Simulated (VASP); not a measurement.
Set up this calculation in VASP 6.6.1, as the native input.

* Task: single point
* Functional: PBE
* Potentials or basis: VASP PAW PBE potentials, release 64 (Al, N)
* Cutoff: 600 eV
* k mesh: 4 × 4 × 4
* Occupations: gaussian, width 0.2 eV
* Spin: no spin polarisation
* Dipole correction: no
* Further INCAR settings: ALGO = Normal; EDIFF = 1e-06; NBANDS = 20

The structure of Al6N lies in POSCAR:

```
Al6N
1.0
   -3.2346421014      3.2346421014      3.2346421014
    3.2346421014     -3.2346421014      3.2346421014
    3.2346421014      3.2346421014     -3.2346421014
Al N
6 1
Direct
    0.6871279662      0.6871279662      0.0000000000
    0.3128720338      0.3128720338      0.0000000000
    0.0000000000      0.3128720338      0.3128720338
    0.0000000000      0.6871279662      0.6871279662
    0.6871279662      0.0000000000      0.6871279662
    0.3128720338      0.0000000000      0.3128720338
    0.0000000000      0.0000000000      0.0000000000
```

The cell was generated, and may not be a known phase.

The input as run:

INCAR

```
PREC     = Accurate       # precision mode
ENCUT    = 600            # plane-wave cutoff, eV
EDIFF    = 1E-6           # SCF threshold, eV
ISMEAR   = 0              # smearing method
SIGMA    = 0.2            # smearing width, eV
LREAL    = False          # projectors in reciprocal space
LASPH    = True           # aspherical terms in the spheres
NELM     = 120            # most SCF steps
ALGO     = Normal         # electronic algorithm
ISIF     = 2              # what is computed and relaxed
LWAVE    = False          # write WAVECAR
LCHARG   = False          # write CHGCAR
GGA      = PE             # functional
NBANDS   = 20             # bands
GGA_COMPAT= False
```

KPOINTS

```
regular mesh
0
Gamma
  4 4 4
```

Potentials or basis: VASP PAW PBE potentials, release 64 (Al, N).

Command:

```sh
$ cat potpaw_PBE.64/Al/POTCAR potpaw_PBE.64/N/POTCAR > POTCAR
$ mpirun -np 1 vasp_std > vasp.out
```

Results of the run:

The pressure is -0.1 GPa, the largest force is 0.010 eV/Å and the band gap on the k mesh is zero (an odd number of electrons rules out a gap without spin polarisation).

Run time: 60 s on 1 thread of Intel Xeon 8481C, with other jobs on the host, peak memory 0.31 GiB.
